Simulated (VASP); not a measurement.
# In (Fm-3m) in VASP: settings compared

In is run at these levels: PBE+D3(BJ), PBE; tasks: single point.

Everything below comes from runs of VASP 6.6.1. Logs are shortened: lines on timing, memory, paths and dates and some standing lists are left out, and cuts for length are marked.

### 1 The cell of the first run

Symmetry: Fm-3m, No. 225, cubic system. The conventional cell has a = 4.703 Å, b = 4.703 Å, c = 4.703 Å, α = 90.00°, β = 90.00°, γ = 90.00°. In (site symmetry m-3m) has 12 In at 3.33 Å within 4.4 Å.

### 2 Single point, PBE+D3(BJ)

INCAR reads:

```
PREC = Accurate
ENCUT = 520
EDIFF = 1E-6
ISMEAR = -1
SIGMA = 0.05
LREAL = F
LASPH = T
NELM = 60
ALGO = Normal
ISIF = 2
LWAVE = F
LCHARG = F
GGA = PE
IVDW = 12
NBANDS = 12
```

KPOINTS reads:

```
regular mesh
0
Gamma
  15 15 15
```

POSCAR reads:

```
In
1.0
    0.0000000000      2.3517414557      2.3517414557
    2.3517414557      0.0000000000      2.3517414557
    2.3517414557      2.3517414557      0.0000000000
In
1
Direct
    0.0000000000      0.0000000000      0.0000000000
```

Potentials or basis: VASP PAW PBE potentials, release 64 (In_d).

Started as:

```console
$ cat potpaw_PBE.64/In_d/POTCAR > POTCAR
$ mpirun -np 1 vasp_std > vasp.out
```

OUTCAR:

```text
PREC = Accurate
   ENCUT = 520
   EDIFF = 1E-6
   ISMEAR = -1
   LREAL = F
   LASPH = T
   NELM = 60
   ISIF = 2
   GGA = PE
   IVDW = 12
 IVDW          = 12

 ion  position               nearest neighbor table
   1  0.000  0.000  0.000-

  LATTYP: Found a face centered cubic cell.
 ALAT       =     4.7034829114

  Lattice vectors:

 A1 = (   0.0000000000,   2.3517414557,   2.3517414557)
 A2 = (   2.3517414557,   0.0000000000,   2.3517414557)
 A3 = (   2.3517414557,   2.3517414557,   0.0000000000)

Analysis of symmetry for initial positions (statically):
=====================================================================
 Subroutine PRICEL returns:
 Original cell was already a primitive cell.

 Routine SETGRP: Setting up the symmetry group for a
 face centered cubic supercell.

 Subroutine GETGRP returns: Found 48 space group operations
 (whereof 48 operations were pure point group operations)
 out of a pool of 48 trial point group operations.

The static configuration has the point symmetry O_h .

Analysis of symmetry for dynamics (positions and initial velocities):
=====================================================================
 Subroutine PRICEL returns:
 Original cell was already a primitive cell.

 Routine SETGRP: Setting up the symmetry group for a
 face centered cubic supercell.

 Subroutine GETGRP returns: Found 48 space group operations
 (whereof 48 operations were pure point group operations)
 out of a pool of 48 trial point group operations.

The dynamic configuration has the point symmetry O_h .

 Subroutine INISYM returns: Found 48 space group operations
 (whereof 48 operations are pure point group operations),
 and found     1 'primitive' translations

----------------------------------------------------------------------------------------

                                     Primitive cell

  volume of cell :      26.0135

  direct lattice vectors                    reciprocal lattice vectors
     0.000000000  2.351741456  2.351741456    -0.212608405  0.212608405  0.212608405
     2.351741456  0.000000000  2.351741456     0.212608405 -0.212608405  0.212608405
     2.351741456  2.351741456  0.000000000     0.212608405  0.212608405 -0.212608405

  length of vectors
     3.325864662  3.325864662  3.325864662     0.368248560  0.368248560  0.368248560

  position of ions in fractional coordinates (direct lattice)
     0.000000000  0.000000000  0.000000000

  ion indices of the primitive-cell ions
   primitive index   ion index
                 1           1

----------------------------------------------------------------------------------------

 KPOINTS: regular mesh

Automatic generation of k-mesh.
 Grid dimensions read from file:
 generate k-points for:   15   15   15

 Generating k-lattice:

  Cartesian coordinates                     Fractional coordinates (reciprocal lattice)
    -0.014173894  0.014173894  0.014173894     0.066666667  0.000000000  0.000000000
     0.014173894 -0.014173894  0.014173894     0.000000000  0.066666667  0.000000000
     0.014173894  0.014173894 -0.014173894     0.000000000  0.000000000  0.066666667

  Length of vectors
     0.024549904  0.024549904  0.024549904

  Shift w.r.t. Gamma in fractional coordinates (k-lattice)
     0.000000000  0.000000000  0.000000000

 Subroutine IBZKPT returns following result:
 ===========================================

 Found    120 irreducible k-points:

 Following reciprocal coordinates:
            Coordinates               Weight
  0.000000  0.000000  0.000000      1.000000
  0.066667  0.000000  0.000000      8.000000
  0.133333  0.000000  0.000000      8.000000
  0.200000  0.000000  0.000000      8.000000
  0.266667  0.000000  0.000000      8.000000
  0.333333  0.000000  0.000000      8.000000
[... 16 lines left out ...]
  0.133333  0.133333  0.000000      6.000000
  0.200000  0.133333  0.000000     24.000000
 [... further k-points ...]
   k-points           NKPTS =    120   k-points in BZ     NKDIM =    120   number of bands    NBANDS=     12
   number of dos      NEDOS =    301   number of ions     NIONS =      1
   total plane-waves  NPLWV =  21952
   dimension x,y,z NGX =    28 NGY =   28 NGZ =   28
   dimension x,y,z NGXF=    56 NGYF=   56 NGZF=   56
   ions per type =               1
   NGX,Y,Z   is equivalent  to a cutoff of  14.00, 14.00, 14.00 a.u.
   NGXF,Y,Z  is equivalent  to a cutoff of  27.99, 27.99, 27.99 a.u.
 SYSTEM =  unknown system
   PREC   = accura    normal or accurate (medium, high low for compatibility)
   ISTART =      0    job   : 0-new  1-cont  2-samecut
   ICHARG =      2    charge: 1-file 2-atom 10-const
   ISPIN  =      1    spin polarized calculation?
   LNONCOLLINEAR =      F non collinear calculations
   LSORBIT =      F    spin-orbit coupling
   LASPH  =      T    aspherical Exc in radial PAW
   ENCUT  =  520.0 eV  38.22 Ry    6.18 a.u.   6.18  6.18  6.18*2*pi/ulx,y,z
   NELM   =     60;   NELMIN=  2; NELMDL= -5     # of ELM steps
   EDIFF  = 0.1E-05   stopping-criterion for ELM
   LREAL  =      F    real-space projection
   EDIFFG = 0.1E-04   stopping-criterion for IOM
   NSW    =      0    number of steps for IOM
   IBRION =     -1    ionic relax: 0-MD 1-quasi-New 2-CG
   NFREE  =      0    steps in history (QN), initial steepest desc. (CG)
   ISIF   =      2    stress and relaxation
   ISYM   =      2    0-nonsym 1-usesym 2-fastsym
   POTIM  = 0.5000    time-step for ionic-motion
   TEBEG  =    0.0;   TEEND  =   0.0 temperature during run
   PSTRESS=    0.0 pullay stress
   NELECT =      13.0000    total number of electrons
   NUPDOWN=      -1.0000    fix difference up-down
   EMIN   =  10.00;   EMAX   =-10.00  energy-range for DOS
   EFERMI =   0.00;   METHOD = LEGACY
   ISMEAR =    -1;   SIGMA  =   0.05  broadening in eV -4-tet -1-fermi 0-gaus
   EFERMI_NEDOS =   21; number of points for ismear=-14 and -15
   IALGO  =     38    algorithm
   IMIX   =      4    mixing-type and parameters
     AMIX     =   0.40;   BMIX     =  1.00
     AMIX_MAG =   1.60;   BMIX_MAG =  1.00
  volume/ion in A,a.u.               =      26.01       175.55
  Fermi-wavevector in a.u.,A,eV,Ry     =   1.299141  2.455021 22.963478  1.687768
  Thomas-Fermi vector in A             =   2.430424
   LORBIT       =      0    0 simple, 1 ext, 2 COOP (PROOUT), +10 PAW based schemes
   GGA     = PE    functional components
   LHFCALC =     F    Hartree Fock is set to
   AEXX    =    0.0000 exact exchange contribution
   IVDW    =    12    specifies the selected vdW correction
   LEPSILON=     F    determine dielectric tensor
   LRPA    =     F    only Hartree local field effects (RPA)
 non-spin polarized calculation
  energy-cutoff  :      520.00
  volume of cell :       26.01
 maximum number of plane-waves:       725
 NGX is ok and might be reduce to    28
   NGX = 13   NGY = 13   NGZ = 13

 number of electron      13.0000003 magnetization

 Free energy of the ion-electron system (eV)
  ---------------------------------------------------
  ext. energy  EPLUGINS =         0.00000000
  ---------------------------------------------------
  free energy    TOTEN  =        -2.55059358 eV

  energy without entropy =       -2.54552994  energy(sigma->0) =       -2.54806176

 E-fermi :   7.5769     XC(G=0): -10.2813

 val. band max:        7.5689061287   @ k =  -0.4000   0.4000   0.1333
 cond. band min:       7.5838317588   @ k =  -0.3333   0.0667   0.0000
 fundamental gap:      0.0149256301
 Fermi energy:         7.5768923322

 k-point     1 :       0.0000    0.0000    0.0000
  band No.  band energies     occupation
      1      -7.0558      2.00000
      2      -7.0558      2.00000
      3      -7.0558      2.00000
      4      -6.8818      2.00000
      5      -6.8818      2.00000
      6      -1.9962      2.00000
      7      18.2141      0.00000
      8      18.2141      0.00000
      9      18.2141      0.00000
     10      19.1165      0.00000
     11      21.6234      0.00000
     12      21.6234      0.00000

 k-point     2 :       0.0667    0.0000    0.0000
  band No.  band energies     occupation
      1      -7.0570      2.00000
      2      -7.0479      2.00000
      3      -7.0479      2.00000
      4      -6.8827      2.00000
      5      -6.8827      2.00000
      6      -1.8986      2.00000
      7      16.9416      0.00000
      8      18.0334      0.00000
      9      18.0334      0.00000
     10      18.9609      0.00000
     11      21.9310      0.00000
     12      21.9310      0.00000

 k-point     3 :       0.1333    0.0000    0.0000
  band No.  band energies     occupation
      1      -7.0617      2.00000
      2      -7.0293      2.00000
      3      -7.0293      2.00000
      4      -6.8818      2.00000
      5      -6.8818      2.00000
      6      -1.6036      2.00000
      7      14.6894      0.00000
      8      17.6254      0.00000
      9      17.6254      0.00000
     10      18.8880      0.00000
     11      22.7051      0.00000
     12      22.7101      0.00000
[... 286 lines left out ...]
 k-point    23 :       0.1333    0.1333    0.0000
  band No.  band energies     occupation
      1      -7.0924      2.00000
      2      -6.9983      2.00000
      3      -6.9983      2.00000
      4      -6.9215      2.00000
      5      -6.8578      2.00000
      6      -1.4730      2.00000
      7      16.0366      0.00000
      8      16.0366      0.00000
      9      16.7191      0.00000
     10      17.6615      0.00000
     11      20.2728      0.00000
     12      23.9952      0.00000

 k-point    24 :       0.2000    0.1333    0.0000
  band No.  band energies     occupation
      1      -7.1055      2.00000
      2      -6.9771      2.00000
      3      -6.9723      2.00000
      4      -6.9341      2.00000
      5      -6.8425      2.00000
      6      -1.1095      2.00000
      7      14.1389      0.00000
      8      15.4053      0.00000
      9      16.5136      0.00000
     10      17.9503      0.00000
     11      19.1537      0.00000
     12      23.9565      0.00000

 [... further k-points ...]

------------------------ aborting loop because EDIFF is reached ----------------------------------------

 Edisp (eV)   -0.34017

 E8    (eV) :    -0.1698

  FORCE on cell =-STRESS in cart. coord.  units (eV):
  Direction    XX          YY          ZZ          XY          YZ          ZX
  --------------------------------------------------------------------------------------
  -------------------------------------------------------------------------------------
  Total      -0.00503    -0.00503    -0.00503    -0.00000     0.00000     0.00000
  in kB      -0.30966    -0.30966    -0.30966    -0.00000     0.00000     0.00000
  external pressure =       -0.31 kB  Pullay stress =        0.00 kB

 VOLUME and BASIS-vectors are now :
 -----------------------------------------------------------------------------
  energy-cutoff  :      520.00
  volume of cell :       26.01
      direct lattice vectors                 reciprocal lattice vectors
     0.000000000  2.351741456  2.351741456    -0.212608405  0.212608405  0.212608405
     2.351741456  0.000000000  2.351741456     0.212608405 -0.212608405  0.212608405
     2.351741456  2.351741456  0.000000000     0.212608405  0.212608405 -0.212608405

 POSITION                                       TOTAL-FORCE (eV/Angst)
 -----------------------------------------------------------------------------------
      0.00000      0.00000      0.00000         0.000000      0.000000     -0.000000
 -----------------------------------------------------------------------------------
    total drift:                               -0.000000     -0.000000     -0.000000

  FREE ENERGIE OF THE ION-ELECTRON SYSTEM (eV)
  ---------------------------------------------------
  free  energy   TOTEN  =        -2.8907635921 eV

  energy  without entropy=       -2.8856999508  energy(sigma->0) =       -2.88823177
```

Run time: 58 s. Hardware: 1 thread of Intel Xeon Platinum 8259CL at 2.50GHz (Skylake/Cascade Lake), shared host; peak memory 0.18 GiB.

Results:

```
Free energy                : -2.8908 eV
Pressure                   : 0.0 GPa
Dispersion energy per atom : -0.340 eV
```

Caveat: spin-orbit coupling is left out, which moves the levels of the heavy elements; pairwise dispersion overbinds metals, which lowers pressure and volume.

### 3 Single point, PBE (volume scaled by 0.975)

INCAR reads:

```
PREC     = Accurate       # precision mode
ENCUT    = 520            # plane-wave cutoff, eV
EDIFF    = 1E-6           # SCF threshold, eV
ISMEAR   = -1             # smearing method
SIGMA    = 0.05           # smearing width, eV
LREAL    = False          # projectors in reciprocal space
LASPH    = True           # aspherical terms in the spheres
NELM     = 80             # most SCF steps
ALGO     = Normal         # electronic algorithm
ISIF     = 2              # what is computed and relaxed
LWAVE    = False          # write WAVECAR
LCHARG   = False          # write CHGCAR
GGA      = PE             # functional
NBANDS   = 12             # bands
```

KPOINTS is that of step 2.

POSCAR reads:

```
In
1.0
    0.0000000000      2.3754817403      2.3754817403
    2.3754817403      0.0000000000      2.3754817403
    2.3754817403      2.3754817403      0.0000000000
In
1
Direct
    0.0000000000      0.0000000000      0.0000000000
```

Potentials or basis: VASP PAW PBE potentials, release 64 (In_d).

Started as:

```console
$ cat potpaw_PBE.64/In_d/POTCAR > POTCAR
$ mpirun -np 1 vasp_std > vasp.out
```

Wall time 59 s (1 thread of Intel Xeon Platinum 8259CL at 2.50GHz (Skylake/Cascade Lake), shared host); peak memory 0.17 GiB.

The run converged. Its results:

- Free energy: -2.5584 eV
- Pressure: 0.9 GPa

Levels at points of the mesh, in eV from the Fermi level:
```csv
k point,band 3,band 4,band 5,band 6,band 7,band 8,band 9,band 10
"(0.00, 0.00, 0.00)",-14.59,-14.43,-14.43,-9.35,10.38,10.38,10.38,11.49
```

Caveat: the cell differs from its parent crystal (volume scaled by 0.975); spin-orbit coupling is left out, which moves the levels of the heavy elements.

### 4 Single point, PBE

This run uses another cell than the first one, of 27.50 Å³/atom, 1.057 times its volume.

INCAR reads:

```
SYSTEM = In
ALGO     = Normal         ! electronic algorithm
EDIFF    = 1E-6           ! SCF threshold, eV
ENCUT    = 520            ! plane-wave cutoff, eV
GGA      = PE             ! functional
ISIF     = 2              ! what is computed and relaxed
ISMEAR   = -1             ! smearing method
LASPH    = .TRUE.         ! aspherical terms in the spheres
LCHARG   = .FALSE.        ! write CHGCAR
LREAL    = .FALSE.        ! projectors in reciprocal space
LWAVE    = .FALSE.        ! write WAVECAR
NBANDS   = 12             ! bands
NELM     = 60             ! most SCF steps
PREC     = Accurate       ! precision mode
SIGMA    = 0.05           ! smearing width, eV
```

KPOINTS reads:

```
k-points
0
G
  15 15 15
  0 0 0
```

POSCAR reads:

```
In
1.0
    0.0000000000      2.3956139014      2.3956139014
    2.3956139014      0.0000000000      2.3956139014
    2.3956139014      2.3956139014      0.0000000000
In
1
Direct
    0.0000000000      0.0000000000      0.0000000000
```

Started as:

```console
$ cat potpaw_PBE.64/In_d/POTCAR > POTCAR
$ mpirun -np 1 vasp_std > vasp.out
```

It took 56 s on 1 thread of Intel Xeon Platinum 8259CL at 2.50GHz (Skylake/Cascade Lake), shared host; peak memory 0.17 GiB.

The run converged. Its results:

* Free energy: -2.5605 eV
* Pressure: 0.0 GPa

Levels at points of the mesh, in eV from the Fermi level:
| k point | band 2 | band 3 | band 4 | band 5 | band 6 | band 7 | band 8 | band 9 | band 10 | band 11 |
| --- | --- | --- | --- | --- | --- | --- | --- | --- | --- | --- |
| (0.00, 0.00, 0.00) | -14.55 | -14.55 | -14.40 | -14.40 | -9.17 | 10.16 | 10.16 | 10.16 | 11.45 | 13.61 |

Caveat: spin-orbit coupling is left out, which moves the levels of the heavy elements.

### 5 Single point, PBE (volume scaled by 1.025)

INCAR reads:

```
ALGO = Normal
EDIFF = 1E-6
ENCUT = 520
GGA = PE
ISIF = 2
ISMEAR = -1
LASPH = True
LCHARG = False
LREAL = False
LWAVE = False
NBANDS = 12
NELM = 60
PREC = Accurate
SIGMA = 0.05
```

KPOINTS reads:

```
k-points
0
Gamma
  15 15 15
```

POSCAR reads:

```
In
1.0
    0.0000000000      2.4154132613      2.4154132613
    2.4154132613      0.0000000000      2.4154132613
    2.4154132613      2.4154132613      0.0000000000
In
1
Direct
    0.0000000000      0.0000000000      0.0000000000
```

Potentials or basis: VASP PAW PBE potentials, release 64 (In_d).

Started as:

```console
$ cat potpaw_PBE.64/In_d/POTCAR > POTCAR
$ mpirun -np 1 vasp_std > vasp.out
```

OUTCAR:

```text
EDIFF = 1E-6
   ENCUT = 520
   GGA = PE
   ISIF = 2
   ISMEAR = -1
   LASPH = True
   LREAL = False
   NELM = 60
   PREC = Accurate

 ion  position               nearest neighbor table
   1  0.000  0.000  0.000-

  LATTYP: Found a face centered cubic cell.
 ALAT       =     4.8308265226

  Lattice vectors:

 A1 = (   0.0000000000,   2.4154132613,   2.4154132613)
 A2 = (   2.4154132613,   0.0000000000,   2.4154132613)
 A3 = (   2.4154132613,   2.4154132613,   0.0000000000)

Analysis of symmetry for initial positions (statically):
[... 531 lines left out ...]
      7      12.8402      0.00000
      8      14.0550      0.00000
      9      14.9756      0.00000
     10      16.6722      0.00000
     11      17.9129      0.00000
     12      22.3966      0.00000

 [... further k-points ...]
[... 5 lines left out ...]
  --------------------------------------------------------------------------------------
  -------------------------------------------------------------------------------------
  Total       -0.1459187     -0.1459187     -0.1459187      0.0000000     -0.0000000     -0.0000000
  in kB       -8.2950151     -8.2950151     -8.2950151      0.0000000     -0.0000000     -0.0000000
  external PRESSURE =      -8.2950151 kB  Pullay stress =       0.0000000 kB

 VOLUME and BASIS-vectors are now :
 -----------------------------------------------------------------------------
  energy-cutoff  :      520.00
  volume of cell :       28.18
      direct lattice vectors                 reciprocal lattice vectors
     0.000000000  2.415413261  2.415413261    -0.207003914  0.207003914  0.207003914
     2.415413261  0.000000000  2.415413261     0.207003914 -0.207003914  0.207003914
     2.415413261  2.415413261  0.000000000     0.207003914  0.207003914 -0.207003914

 POSITION                                       TOTAL-FORCE (eV/Angst)
 -----------------------------------------------------------------------------------
      0.00000      0.00000      0.00000        -0.000000      0.000000     -0.000000
 -----------------------------------------------------------------------------------
    total drift:                               -0.000000     -0.000000     -0.000000

  FREE ENERGIE OF THE ION-ELECTRON SYSTEM (eV)
  ---------------------------------------------------
  free  energy   TOTEN  =        -2.5588637850 eV

  energy  without entropy=       -2.5537712370  energy(sigma->0) =       -2.55631751
```

stdout:

```text
POSCAR found type information on POSCAR In
 POSCAR found :  1 types and       1 ions
 scaLAPACK will be used
 LDA part: xc-table for (Slater+PW92), standard interpolation
 POSCAR, INCAR and KPOINTS ok, starting setup
 FFT: planning ... GRIDC
 FFT: planning ... GRID_SOFT
 FFT: planning ... GRID
 WAVECAR not read
 entering main loop
```

It took 55 s on 1 thread of Intel Xeon Platinum 8259CL at 2.50GHz (Skylake/Cascade Lake), shared host; peak memory 0.17 GiB.

What came out:

```yaml
Free_energy: -2.5589 eV
Pressure: -0.8 GPa
```

Caveat: the cell differs from its parent crystal (volume scaled by 1.025); spin-orbit coupling is left out, which moves the levels of the heavy elements.

### 6 Overview

```csv
level,cell,gap on the mesh (eV),pressure (GPa)
PBE+D3(BJ),"a = 3.326 Å, angles 60.0°, 1 atom",none,0.0
PBE,"a = 3.359 Å, angles 60.0°, 1 atom",none,0.9
PBE,"a = 3.388 Å, angles 60.0°, 1 atom",none,0.0
PBE,"a = 3.416 Å, angles 60.0°, 1 atom",none,-0.8
```

Alike in all rows: task single point; potentials or basis VASP PAW PBE potentials, release 64 (In_d); no spin polarisation; k mesh 15 × 15 × 15; cutoff (eV) 520; smearing fermi-dirac 0.05 eV.

Caveats: spin-orbit coupling is left out, which moves the levels of the heavy elements; pairwise dispersion overbinds metals, which lowers pressure and volume (some runs).

Absolute energies hang on the potentials; compare differences alone.
